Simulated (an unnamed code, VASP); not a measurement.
**Nb: VASP beside the unnamed code**

INCAR

```
SYSTEM = Nb
  PREC = Accurate
  ENCUT = 520
  EDIFF = 1E-6
  ISMEAR = 0
  SIGMA = 0.15
  LREAL = .FALSE.
  LASPH = .TRUE.
  NELM = 60
  ALGO = Fast
  ISIF = 2
  LWAVE = .FALSE.
  LCHARG = .FALSE.
  GGA = PS
  NBANDS = 12
```

KPOINTS

```
Automatic mesh
0
G
  20 20 20
  0 0 0
```

The input POSCAR:

```
Nb
1.0
    0.0000000000      2.1996000000      1.9458000000
    2.1996000000      0.0000000000      1.9458000000
    2.1996000000      2.1996000000      0.0000000000
Nb
1
Direct
    0.0000000000      0.0000000000      0.0000000000
```

Input for the unnamed code:

```yaml
crystal:
  lattice:
    - [0.0, 2.1996, 1.9458]
    - [2.1996, 0.0, 1.9458]
    - [2.1996, 2.1996, 0.0]
  atoms:
    - { symbol: Nb, position: [0.0, 0.0, 0.0] }
basis:
  ecutwfc: 420
kpoints:
  mp_grid: { grid: [20, 20, 20] }
hamiltonian:
  xc: pbesol
scf:
  occupations: { method: gaussian, width: 0.15 }
output:
  forces: true
  stress: true
  eigenvalues: true
```

Change from the starting cell: strain +0.040 along x and y, -0.080 along z, atoms carried along.

Alike in both runs: task single point; functional PBEsol; k mesh 20 × 20 × 20; occupations gaussian, width 0.15 eV; no spin polarisation.

|  | VASP | unnamed code |
| --- | --- | --- |
| version | VASP 6.6.1 | unnamed code |
| potentials or method | VASP PAW PBE potentials, release 64 (Nb_sv) | scalar-relativistic, plane waves, PAW |
| plane-wave cutoff (eV) | 520 | 420 |
| valence electrons in the cell | 13 | 13 |

The unnamed code gave:

- gap on the k mesh at the Fermi level (eV): none
- pressure (GPa): -8.2
- traceless stress, the component that is largest in VASP (GPa): -12.16

What did VASP give for the same quantities?

gap on the k mesh at the Fermi level (eV): none; pressure (GPa): -8.6; traceless stress, the component that is largest in VASP (GPa): -12.11.

VASP's potentials were made for PBE, not for PBEsol. A gap of «none» marks a metal or a gap that the smearing closes. With one functional, cell and mesh, what is left measures potentials, basis and numerics.

Cost of the runs:

- unnamed code: 3.8 s of wall time on 1 thread (processor not recorded), started by `dft run input.yaml --threads 1 --pin off --max-ram 1228MiB --backend cpu --events-out ev --progress --plain --runs-dir out`.

Each time is that of a single run on a host shared with other jobs, which can slow it. A run may also have computed things that aren't shown. The unnamed code was a development build. These times show the scale of the cost.
